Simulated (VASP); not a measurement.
# InB2 (R-3m) in VASP: further runs

Runs on InB2. Level: PBE. Tasks: single point, relaxation of cell and atoms.

All numbers are computed with VASP 6.6.1; they aren't measurements. Logs are shortened: lines on timing, memory, paths and dates and some standing lists are left out, and cuts for length are marked.

## (1) The cell of the first run

The structure is trigonal, space group R-3m (No. 166). The conventional cell has a = 3.881 Å, b = 3.881 Å, c = 9.845 Å, α = 90.00°, β = 90.00°, γ = 120.00°. In (site symmetry -3m) has 12 B at 2.39 to 3.32 Å within 3.4 Å. B (site symmetry 3m) has 1 B at 1.61 Å within 2.1 Å.

The cell was generated, and may not be a known phase.

## (2) Single point, PBE

File INCAR:

```
PREC = Accurate
ENCUT = 520
EDIFF = 1E-6
ISMEAR = 0
SIGMA = 0.1
LREAL = F
LASPH = T
NELM = 80
ALGO = Normal
ISIF = 2
LWAVE = F
LCHARG = F
GGA = PE
NBANDS = 16
```

File KPOINTS:

```
Automatic mesh
0
Gamma
  6 6 6
```

File POSCAR:

```
InB2
1.0
    1.9406547706      1.1204375542      3.2816702987
   -1.9406547706      1.1204375542      3.2816702987
    0.0000000000     -2.2408751085      3.2816702987
In B
1 2
Direct
    0.0000000000      0.0000000000      0.0000000000
    0.4184229526      0.4184229526      0.4184229526
    0.5815770474      0.5815770474      0.5815770474
```

Potentials or basis: VASP PAW PBE potentials, release 64 (In_d, B).

Command:

```bash
$ cat potpaw_PBE.64/In_d/POTCAR potpaw_PBE.64/B/POTCAR > POTCAR
$ mpirun -np 1 vasp_std > vasp.out
```

OUTCAR:

```text
PREC = Accurate
   ENCUT = 520
   EDIFF = 1E-6
   ISMEAR = 0
   LREAL = F
   LASPH = T
   NELM = 80
   ISIF = 2
   GGA = PE

 ion  position               nearest neighbor table
   1  0.000  0.000  0.000-   3 2.39   3 2.39   2 2.39   2 2.39   3 2.39   2 2.39
   2  0.418  0.418  0.418-   3 1.61   1 2.39   1 2.39   1 2.39
   3  0.582  0.582  0.582-   2 1.61   1 2.39   1 2.39   1 2.39

  LATTYP: Found a trigonal (rhomboedric) cell.
 ALAT       =     3.9737741759
 COS(alpha) =     0.5229980024

  Lattice vectors:

 A1 = (   1.9406547706,   1.1204375542,   3.2816702987)
 A2 = (  -1.9406547706,   1.1204375542,   3.2816702987)
 A3 = (   0.0000000000,  -2.2408751085,   3.2816702987)

Analysis of symmetry for initial positions (statically):
=====================================================================
 Subroutine PRICEL returns:
 Original cell was already a primitive cell.

 Routine SETGRP: Setting up the symmetry group for a
 trigonal (rhombohedral) supercell.

 Subroutine GETGRP returns: Found 12 space group operations
 (whereof 12 operations were pure point group operations)
 out of a pool of 12 trial point group operations.

The static configuration has the point symmetry D_3d.

Analysis of symmetry for dynamics (positions and initial velocities):
=====================================================================
 Subroutine PRICEL returns:
 Original cell was already a primitive cell.

 Routine SETGRP: Setting up the symmetry group for a
 trigonal (rhombohedral) supercell.

 Subroutine GETGRP returns: Found 12 space group operations
 (whereof 12 operations were pure point group operations)
 out of a pool of 12 trial point group operations.

The dynamic configuration has the point symmetry D_3d.

 Subroutine INISYM returns: Found 12 space group operations
 (whereof 12 operations are pure point group operations),
 and found     1 'primitive' translations

----------------------------------------------------------------------------------------

                                     Primitive cell

  volume of cell :      42.8136

  direct lattice vectors                    reciprocal lattice vectors
     1.940654771  1.120437554  3.281670299     0.257645001  0.148751411  0.101574291
    -1.940654771  1.120437554  3.281670299    -0.257645001  0.148751411  0.101574291
     0.000000000 -2.240875109  3.281670299     0.000000000 -0.297502821  0.101574291

  length of vectors
[... 81 lines left out ...]
   LASPH  =      T    aspherical Exc in radial PAW
   ENCUT  =  520.0 eV  38.22 Ry    6.18 a.u.   7.39  7.39  7.39*2*pi/ulx,y,z
   NELM   =     80;   NELMIN=  2; NELMDL= -5     # of ELM steps
   EDIFF  = 0.1E-05   stopping-criterion for ELM
   LREAL  =      F    real-space projection
   EDIFFG = 0.1E-04   stopping-criterion for IOM
   NSW    =      0    number of steps for IOM
   IBRION =     -1    ionic relax: 0-MD 1-quasi-New 2-CG
   NFREE  =      0    steps in history (QN), initial steepest desc. (CG)
   ISIF   =      2    stress and relaxation
   ISYM   =      2    0-nonsym 1-usesym 2-fastsym
   POTIM  = 0.5000    time-step for ionic-motion
   TEBEG  =    0.0;   TEEND  =   0.0 temperature during run
   PSTRESS=    0.0 pullay stress
   NELECT =      19.0000    total number of electrons
   NUPDOWN=      -1.0000    fix difference up-down
   EMIN   =  10.00;   EMAX   =-10.00  energy-range for DOS
   EFERMI =   0.00;   METHOD = LEGACY
   ISMEAR =     0;   SIGMA  =   0.10  broadening in eV -4-tet -1-fermi 0-gaus
   EFERMI_NEDOS =   21; number of points for ismear=-14 and -15
   IALGO  =     38    algorithm
   IMIX   =      4    mixing-type and parameters
     AMIX     =   0.40;   BMIX     =  1.00
     AMIX_MAG =   1.60;   BMIX_MAG =  1.00
  volume/ion in A,a.u.               =      14.27        96.31
  Fermi-wavevector in a.u.,A,eV,Ry     =   1.248721  2.359740 21.215611  1.559303
  Thomas-Fermi vector in A             =   2.382794
   LORBIT       =      0    0 simple, 1 ext, 2 COOP (PROOUT), +10 PAW based schemes
   GGA     = PE    functional components
   LHFCALC =     F    Hartree Fock is set to
   AEXX    =    0.0000 exact exchange contribution
   IVDW    =     0    specifies the selected vdW correction
   LEPSILON=     F    determine dielectric tensor
   LRPA    =     F    only Hartree local field effects (RPA)
 non-spin polarized calculation
 Gauss-broadening in eV      SIGMA  =   0.10
  energy-cutoff  :      520.00
  volume of cell :       42.81
 maximum number of plane-waves:      1177
 NGX is ok and might be reduce to    30

 number of electron      19.0000005 magnetization

 Free energy of the ion-electron system (eV)
  ---------------------------------------------------
  ext. energy  EPLUGINS =         0.00000000
  ---------------------------------------------------
  free energy    TOTEN  =       -12.26558086 eV

  energy without entropy =      -12.25696211  energy(sigma->0) =      -12.26127148

 E-fermi :   6.2753     XC(G=0): -10.6100

 val. band max:        6.1532667322   @ k =   0.5000   0.0000   0.0000
 cond. band min:       6.2794821484   @ k =  -0.1667   0.3333   0.1667
 fundamental gap:      0.1262154162
 Fermi energy:         6.2753422894

 k-point     1 :       0.0000    0.0000    0.0000
  band No.  band energies     occupation
      1      -8.2738      2.00000
      2      -8.2577      2.00000
      3      -8.2577      2.00000
      4      -8.1100      2.00000
      5      -8.1100      2.00000
      6      -5.3865      2.00000
[... 433 lines left out ...]
      3      -8.1856      2.00000
      4      -8.0850      2.00000
      5      -8.0171      2.00000
      6      -1.5914      2.00000
[... 8 lines left out ...]
     15      16.9369      0.00000
     16      18.7087      0.00000

 [... further k-points ...]
[... 5 lines left out ...]
  --------------------------------------------------------------------------------------
  -------------------------------------------------------------------------------------
  Total       -0.0045714     -0.0045714      0.0331426      0.0000000     -0.0000000     -0.0000000
  in kB       -0.1710707     -0.1710707      1.2402657      0.0000000     -0.0000000     -0.0000000
  external PRESSURE =       0.2993748 kB  Pullay stress =       0.0000000 kB

 VOLUME and BASIS-vectors are now :
 -----------------------------------------------------------------------------
  energy-cutoff  :      520.00
  volume of cell :       42.81
      direct lattice vectors                 reciprocal lattice vectors
     1.940654771  1.120437554  3.281670299     0.257645001  0.148751411  0.101574291
    -1.940654771  1.120437554  3.281670299    -0.257645001  0.148751411  0.101574291
     0.000000000 -2.240875109  3.281670299     0.000000000 -0.297502821  0.101574291

 POSITION                                       TOTAL-FORCE (eV/Angst)
 -----------------------------------------------------------------------------------
      0.00000      0.00000      0.00000        -0.000000      0.000000      0.000000
      0.00000     -0.00000      4.11938         0.000000      0.000000     -0.022059
      0.00000     -0.00000      5.72563         0.000000     -0.000000      0.022059
 -----------------------------------------------------------------------------------
    total drift:                                0.000000      0.000000     -0.000000

  FREE ENERGIE OF THE ION-ELECTRON SYSTEM (eV)
  ---------------------------------------------------
  free  energy   TOTEN  =       -12.2655808553 eV

  energy  without entropy=      -12.2569621071  energy(sigma->0) =      -12.26127148
```

OSZICAR:

```text
N       E                     dE             d eps       ncg     rms          rms(c)
DAV:   1     0.112551433943E+03    0.11255E+03   -0.88689E+03  1040   0.137E+03
DAV:   2    -0.638310952216E+01   -0.11893E+03   -0.11468E+03  1128   0.321E+02
DAV:   3    -0.134436615076E+02   -0.70606E+01   -0.69454E+01  1344   0.760E+01
DAV:   4    -0.135960311653E+02   -0.15237E+00   -0.15231E+00  1288   0.111E+01
DAV:   5    -0.136019030792E+02   -0.58719E-02   -0.58719E-02  1480   0.201E+00    0.712E+00
DAV:   6    -0.123645811480E+02    0.12373E+01   -0.22310E+00  1496   0.242E+01    0.356E+00
DAV:   7    -0.122669995228E+02    0.97582E-01   -0.54417E-01  1472   0.510E+00    0.105E+00
DAV:   8    -0.122653719820E+02    0.16275E-02   -0.42586E-02  1280   0.236E+00    0.525E-01
DAV:   9    -0.122654277280E+02   -0.55746E-04   -0.17242E-03  1632   0.517E-01    0.378E-01
DAV:  10    -0.122655716868E+02   -0.14396E-03   -0.43386E-04  1120   0.179E-01    0.342E-02
DAV:  11    -0.122655786658E+02   -0.69789E-05   -0.49538E-05  1400   0.615E-02    0.209E-02
DAV:  12    -0.122655814220E+02   -0.27562E-05   -0.76625E-06  1144   0.173E-02    0.115E-02
DAV:  13    -0.122655808553E+02    0.56674E-06   -0.19590E-06  1160   0.129E-02
   1 F= -.12265581E+02 E0= -.12261271E+02  d E =-.861875E-02
```

It took 42 s on 1 thread of Intel Xeon 8259CL, shared host; peak memory 0.14 GiB.

Results:

| Property | Result |
| --- | --- |
| Free energy | -12.2656 eV |
| Pressure | 0.0 GPa |
| Largest force | 0.022 eV/Å |
| Band gap on the k mesh | zero (an odd number of electrons rules out a gap without spin polarisation) |

Forces in eV/Å, atoms in the order of the input:
```
In   0.000  0.000  0.000
B    0.000  0.000 -0.022
B    0.000  0.000  0.022
```

Caveat: spin-orbit coupling is left out, which moves the levels of the heavy elements; an odd number of electrons without spin polarisation forces a metal; a magnetic or distorted state may lie lower.

## (3) Single point, PBE

This run uses another cell than the first one, of 14.68 Å³/atom.

File INCAR:

```
PREC = Accurate
ENCUT = 520
EDIFF = 1E-7
ISMEAR = 0
SIGMA = 0.1
LREAL = False
LASPH = True
NELM = 80
ALGO = Normal
ISIF = 2
LWAVE = False
LCHARG = False
GGA = PE
NBANDS = 16
```

KPOINTS is that of step 2.

File POSCAR:

```
InB2
1.0
    1.7052311600      0.9845156700      4.3731766900
   -1.7052311600      0.9845156700      4.3731766900
    0.0000000000     -1.9690313400      4.3731766900
In B
1 2
Direct
    0.0000000000      0.0000000000      0.0000000000
    0.4160641100      0.4160641100      0.4160641100
    0.5839358900      0.5839358900      0.5839358900
```

Potentials or basis: VASP PAW PBE potentials, release 64 (In_d, B).

Command:

```bash
$ cat potpaw_PBE.64/In_d/POTCAR potpaw_PBE.64/B/POTCAR > POTCAR
$ mpirun -np 1 vasp_std > vasp.out
```

OUTCAR:

```text
PREC = Accurate
   ENCUT = 520
   EDIFF = 1E-7
   ISMEAR = 0
   LREAL = False
   LASPH = True
   NELM = 80
   ISIF = 2
   GGA = PE

 ion  position               nearest neighbor table
   1  0.000  0.000  0.000-   3 2.25   3 2.25   2 2.25   2 2.25   3 2.25   2 2.25
   2  0.416  0.416  0.416-   1 2.25   1 2.25   1 2.25
   3  0.584  0.584  0.584-   1 2.25   1 2.25   1 2.25

  LATTYP: Found a trigonal (rhomboedric) cell.
 ALAT       =     4.7960148848
 COS(alpha) =     0.7471660024

  Lattice vectors:

 A1 = (   1.7052311600,   0.9845156700,   4.3731766900)
 A2 = (  -1.7052311600,   0.9845156700,   4.3731766900)
 A3 = (   0.0000000000,  -1.9690313400,   4.3731766900)

Analysis of symmetry for initial positions (statically):
=====================================================================
 Subroutine PRICEL returns:
 Original cell was already a primitive cell.

 Routine SETGRP: Setting up the symmetry group for a
 trigonal (rhombohedral) supercell.

 Subroutine GETGRP returns: Found 12 space group operations
 (whereof 12 operations were pure point group operations)
 out of a pool of 12 trial point group operations.
[... 160 lines left out ...]
  ---------------------------------------------------
  free energy    TOTEN  =       -10.19900232 eV

  energy without entropy =      -10.19199556  energy(sigma->0) =      -10.19549894

 E-fermi :   5.7181     XC(G=0): -10.4248

 val. band max:        5.7095787909   @ k =   0.5000   0.1667   0.1667
 cond. band min:       5.7424906138   @ k =   0.5000   0.1667   0.1667
 fundamental gap:      0.0329118229
 Fermi energy:         5.7180607777

 k-point     1 :       0.0000    0.0000    0.0000
  band No.  band energies     occupation
      1      -8.8609      2.00000
      2      -8.8609      2.00000
      3      -8.7920      2.00000
      4      -8.4631      2.00000
      5      -8.4631      2.00000
      6      -5.8198      2.00000
[... 433 lines left out ...]
      3      -8.6254      2.00000
      4      -8.4461      2.00000
      5      -8.3538      2.00000
      6      -2.0151      2.00000
[... 8 lines left out ...]
     15      15.9559      0.00000
     16      16.2554      0.00000

 [... further k-points ...]
[... 5 lines left out ...]
  --------------------------------------------------------------------------------------
  -------------------------------------------------------------------------------------
  Total        6.0549831      6.0549831     -4.2862022      0.0000000      0.0000000      0.0000000
  in kB      220.2263838    220.2263841   -155.8938798      0.0000000      0.0000000      0.0000000
  external PRESSURE =      94.8529627 kB  Pullay stress =       0.0000000 kB

 VOLUME and BASIS-vectors are now :
 -----------------------------------------------------------------------------
  energy-cutoff  :      520.00
  volume of cell :       44.05
      direct lattice vectors                 reciprocal lattice vectors
     1.705231160  0.984515670  4.373176690     0.293215378  0.169287978  0.076222242
    -1.705231160  0.984515670  4.373176690    -0.293215378  0.169287978  0.076222242
     0.000000000 -1.969031340  4.373176690     0.000000000 -0.338575955  0.076222242

 POSITION                                       TOTAL-FORCE (eV/Angst)
 -----------------------------------------------------------------------------------
      0.00000      0.00000      0.00000         0.000000      0.000000      0.000000
      0.00000      0.00000      5.45857        -0.000000      0.000000      3.049516
      0.00000      0.00000      7.66096        -0.000000     -0.000000     -3.049516
 -----------------------------------------------------------------------------------
    total drift:                               -0.000000     -0.000000      0.000000

  FREE ENERGIE OF THE ION-ELECTRON SYSTEM (eV)
  ---------------------------------------------------
  free  energy   TOTEN  =       -10.1990023229 eV

  energy  without entropy=      -10.1919955572  energy(sigma->0) =      -10.19549894
```

stdout:

```text
POSCAR found type information on POSCAR InB
 POSCAR found :  2 types and       3 ions
 scaLAPACK will be used
 LDA part: xc-table for (Slater+PW92), standard interpolation
 POSCAR, INCAR and KPOINTS ok, starting setup
 FFT: planning ... GRIDC
 FFT: planning ... GRID_SOFT
 FFT: planning ... GRID
 WAVECAR not read
 entering main loop
```

It took 94 s on 1 thread of Intel Xeon 8259CL, shared host; peak memory 0.18 GiB.

Results:

```yaml
Free_energy: -10.1990 eV
Pressure: 9.5 GPa
Largest_force: 3.050 eV/Å
Band_gap_on_the_k_mesh: zero (an odd number of electrons rules out a gap without spin polarisation)
```

Forces in eV/Å, atoms in the order of the input:
```
In   0.000  0.000  0.000
B    0.000  0.000  3.050
B    0.000  0.000 -3.050
```

Levels at points of the mesh, in eV from the Fermi level:
| k point | band 8 | band 9 | band 10 | band 11 | band 12 | band 13 |
| --- | --- | --- | --- | --- | --- | --- |
| (0.00, 0.00, 0.00) | -3.20 | 1.53 | 1.53 | 3.47 | 3.47 | 4.90 |
| (0.50, 0.00, 0.00) | -2.99 | -1.07 | -0.41 | 0.28 | 2.28 | 5.41 |
| (0.50, 0.50, 0.00) | -3.81 | -2.85 | -1.25 | 2.10 | 4.23 | 5.47 |
| (0.50, 0.50, 0.50) | 1.23 | 2.22 | 2.22 | 2.65 | 2.65 | 5.10 |

Caveat: the k points lie up to 0.36 Å⁻¹ apart, too coarse for converged energies and pressures of a metal; spin-orbit coupling is left out, which moves the levels of the heavy elements; an odd number of electrons without spin polarisation forces a metal; a magnetic or distorted state may lie lower.

## (4) Relaxation of cell and atoms, PBE

This run uses another cell than the first one, of 14.68 Å³/atom.

File INCAR:

```
SYSTEM = InB2
  ALGO = Normal
  EDIFF = 1E-6
  EDIFFG = -0.04
  ENCUT = 600
  GGA = PE
  IBRION = 2
  ISIF = 3
  ISMEAR = 0
  LASPH = .TRUE.
  LCHARG = .FALSE.
  LREAL = .FALSE.
  LWAVE = .FALSE.
  NELM = 100
  NSW = 90
  PREC = Accurate
  SIGMA = 0.1
```

File KPOINTS:

```
k-points
0
G
  6 6 6
  0 0 0
```

POSCAR is that of step 3.

Command:

```bash
$ cat potpaw_PBE.64/In_d/POTCAR potpaw_PBE.64/B/POTCAR > POTCAR
$ mpirun -np 1 vasp_std > vasp.out
```

Wall time 26 min (1 thread of Intel Xeon 8259CL, shared host); peak memory 0.23 GiB.

Results (log left out):

* Free energy: -12.2644 eV
* Relaxed volume: 14.25 Å³/atom
* Relaxed cell: a = 3.980 Å, b = 3.980 Å, c = 3.980 Å, α = 58.23°, β = 58.23°, γ = 58.23°
* Space group after relaxing (to 0.1 Å): R-3m (No. 166)
* Energy gained by relaxing: 688.1 meV/atom
* Ionic steps: 32
* Pressure after relaxing: 0.2 GPa
* Largest force after relaxing: 0.032 eV/Å
* Band gap on the k mesh: zero (an odd number of electrons rules out a gap without spin polarisation)

Forces on the atoms (eV/Å):
```
In   0.000  0.000  0.000
B    0.000  0.000 -0.032
B    0.000  0.000  0.032
```

Stress tensor (GPa, compression positive):
```
 0.39  0.00  0.00
 0.00  0.39  0.00
 0.00  0.00 -0.04
```

Step by step:
| step | energy change (eV) | largest force (eV/Å) | pressure (GPa) | volume (Å³) |
| --- | --- | --- | --- | --- |
| 1 | 0.0000 | 3.0499 | 9.51 | 44.05 |
| 2 | -1.5734 | 2.2020 | -6.95 | 49.41 |
| 3 | -1.6352 | 1.9416 | -5.97 | 52.41 |
| 4 | -1.7396 | 1.1096 | -7.60 | 50.73 |
| 5 | -1.7585 | 0.4478 | -7.45 | 51.23 |
| 6 | -1.6119 | 4.6417 | 3.91 | 46.10 |
| 7 | -1.8258 | 0.8853 | -4.08 | 49.24 |
| 8 | -1.9028 | 0.0076 | 0.17 | 45.47 |
| 9 | -1.9031 | 0.0361 | -0.11 | 45.66 |
| 10 | -1.9097 | 0.2216 | 0.38 | 45.31 |
| 11 | -1.9253 | 0.8108 | 2.00 | 44.24 |
| 12 | -1.9104 | 2.3673 | 6.54 | 42.04 |
| 13 | -1.9265 | 1.2371 | 3.20 | 43.66 |
| 14 | -1.9274 | 1.5499 | 3.96 | 43.21 |
| 15 | -1.9278 | 1.5562 | 3.99 | 43.19 |
| 16 | -1.9292 | 1.5741 | 4.05 | 43.15 |
| 17 | -1.9320 | 1.6092 | 4.16 | 43.05 |
| 18 | -1.9373 | 1.6788 | 4.44 | 42.86 |
| 19 | -1.9450 | 1.8201 | 5.02 | 42.48 |
| 20 | -1.9420 | 2.1215 | 6.40 | 41.70 |
| 21 | -1.9464 | 1.9828 | 5.72 | 42.08 |
| 22 | -1.9571 | 1.8675 | 5.56 | 42.04 |
| 23 | -1.9839 | 1.5602 | 5.09 | 41.90 |
| 24 | -2.0202 | 1.1705 | 4.32 | 41.62 |
| 25 | -2.0252 | 0.2546 | 3.93 | 41.00 |
| 26 | -2.0345 | 0.6512 | 4.06 | 41.25 |
| 27 | -2.0443 | 0.5225 | 3.43 | 41.48 |
| 28 | -2.0611 | 0.1641 | 1.67 | 42.16 |
| 29 | -2.0629 | 0.0142 | 0.90 | 42.46 |
| 30 | -2.0629 | 0.0026 | 0.83 | 42.48 |
| 31 | -2.0634 | 0.0102 | 0.69 | 42.55 |
| 32 | -2.0644 | 0.0319 | 0.25 | 42.76 |

Final structure:
```
CELL_PARAMETERS angstrom
1.93639 1.11797 3.29220
-1.93639 1.11797 3.29220
0.00000 -2.23595 3.29220
ATOMIC_POSITIONS crystal
In 0.00000 0.00000 0.00000
B 0.41872 0.41872 0.41872
B 0.58128 0.58128 0.58128
```

Levels at points of the mesh, in eV from the Fermi level:
```tsv
k point	band 7	band 8	band 9	band 10	band 11	band 12
(0.00, 0.00, 0.00)	-3.08	-0.57	-0.57	-0.41	3.07	3.07
(0.50, 0.00, 0.00)	-7.36	-2.79	-0.38	-0.11	0.66	3.03
(0.50, 0.50, 0.00)	-6.58	-4.16	-3.22	-2.24	0.96	5.95
(0.50, 0.50, 0.50)	-8.64	-0.43	-0.43	1.86	2.19	2.19
```

Caveat: the k points lie up to 0.33 Å⁻¹ apart in the final cell, too coarse for converged energies and pressures of a metal; a cell axis changed by over 15 % at a fixed basis, so the end point is rough; spin-orbit coupling is left out, which moves the levels of the heavy elements; an odd number of electrons without spin polarisation forces a metal; a magnetic or distorted state may lie lower.

(Part 1 of 2 ends here.)

The gap in the log of VASP goes by the Fermi energy; the results here count the filled bands.